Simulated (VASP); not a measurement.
Wanted: the native input for a VASP 6.6.1 run.

| Item | Value |
| --- | --- |
| Task | dielectric tensor |
| Functional | PBE |
| Potentials or basis | VASP PAW PBE potentials, release 64 (Te, Pb_d) |
| Cutoff | 400 eV |
| k mesh | 5 × 5 × 5 |
| Occupations | gaussian, width 0.01 eV |
| Spin | no spin polarisation |
| Dipole correction | no |
| Further INCAR settings | ALGO = Normal; EDIFF = 1e-08 |

The structure of TePb lies in POSCAR:

```
TePb
1.0
    0.0000000000      3.2310000000      3.2310000000
    3.2310000000      0.0000000000      3.2310000000
    3.2310000000      3.2310000000      0.0000000000
Te Pb
1 1
Direct
    0.5000000000      0.5000000000      0.5000000000
    0.0000000000      0.0000000000      0.0000000000
```

These files were run (other wordings do the same):

INCAR

```
SYSTEM = TePb
PREC = Accurate ; ENCUT = 400
EDIFF = 1E-8 ; ISMEAR = 0
SIGMA = 0.01 ; LREAL = .False.
LASPH = .True. ; NELM = 120
ALGO = Normal ; ISIF = 2
LWAVE = .False. ; LCHARG = .False.
GGA = PE ; LEPSILON = .True.
GGA_COMPAT = .False.
```

KPOINTS

```
Automatic mesh
0
Gamma
  5 5 5
  0 0 0
```

Potentials or basis: VASP PAW PBE potentials, release 64 (Te, Pb_d).

Launch:

```console
$ cat potpaw_PBE.64/Te/POTCAR potpaw_PBE.64/Pb_d/POTCAR > POTCAR
$ mpirun -np 1 vasp_std > vasp.out
```

Run time: 120 s on 1 thread of AMD EPYC 7R13 Processor (Zen 3), on a shared host, peak memory 0.16 GiB.
